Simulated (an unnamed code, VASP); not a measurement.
**ScAl7N8 in VASP and in the unnamed code**

```
Sc Al N
1.0
     3.16675    0.00000    5.02175
     3.16675    0.00000   -5.02175
    -3.16675    5.48497    0.00000
Sc Al N
1 7 8
Direct
  0.16667 0.16667 0.33333
  0.16667 0.16667 0.83333
  0.66667 0.66667 0.33333
  0.66667 0.66667 0.83333
  0.08333 0.58333 0.16667
  0.58333 0.08333 0.16667
  0.08333 0.58333 0.66667
  0.58333 0.08333 0.66667
  0.35767 0.97567 0.33333
  0.85767 0.47567 0.33333
  0.35767 0.97567 0.83333
  0.85767 0.47567 0.83333
  0.27433 0.39233 0.16667
  0.27433 0.39233 0.66667
  0.77433 0.89233 0.16667
  0.77433 0.89233 0.66667
```

Alike in both runs: task single point; functional PBEsol; k mesh 4 × 4 × 4; occupations gaussian, width 0.1 eV; no spin polarisation.

```csv
,VASP,unnamed code
version,VASP 6.6.1,unnamed code
potentials or method,"VASP PAW PBE potentials, release 64 (Sc_sv, Al, N)","scalar-relativistic, plane waves, PAW"
plane-wave cutoff (eV),520,420
valence electrons in the cell,72,72
```

VASP gave:

* gap on the k mesh at the Fermi level (eV): 3.99
* least direct gap on the mesh (eV): 4.02
* pressure (GPa): 1.6
* traceless stress, the component that is largest in VASP (GPa): 1.11
* rms of the force components (eV/Å): 0.961

Problem. Estimate the unnamed code's values.

Solution. gap on the k mesh at the Fermi level (eV): 3.97; least direct gap on the mesh (eV): 4.01; pressure (GPa): 1.4; traceless stress, the component that is largest in VASP (GPa): 1.06; rms of the force components (eV/Å): 0.936.

VASP's potentials were made for PBE, not for PBEsol, and the unnamed code warns of the same on its side. Atom by atom the forces differ by 0.026 eV/Å (rms over components). The functional is the same, so the differences come from potentials, cutoffs and numerics.

Time and hardware:

- unnamed code: 4.2 s of wall time on 8 threads of an Intel Xeon Platinum 8259CL (Skylake/Cascade Lake), started by `dft run input.yaml --threads 8 --pin off --max-ram 24576MiB --backend cpu --events-out ev --progress --plain --runs-dir out`.

Each run was timed once on a host shared with other jobs, which can slow it. A time includes anything else that the run computed. The unnamed code was a development build.
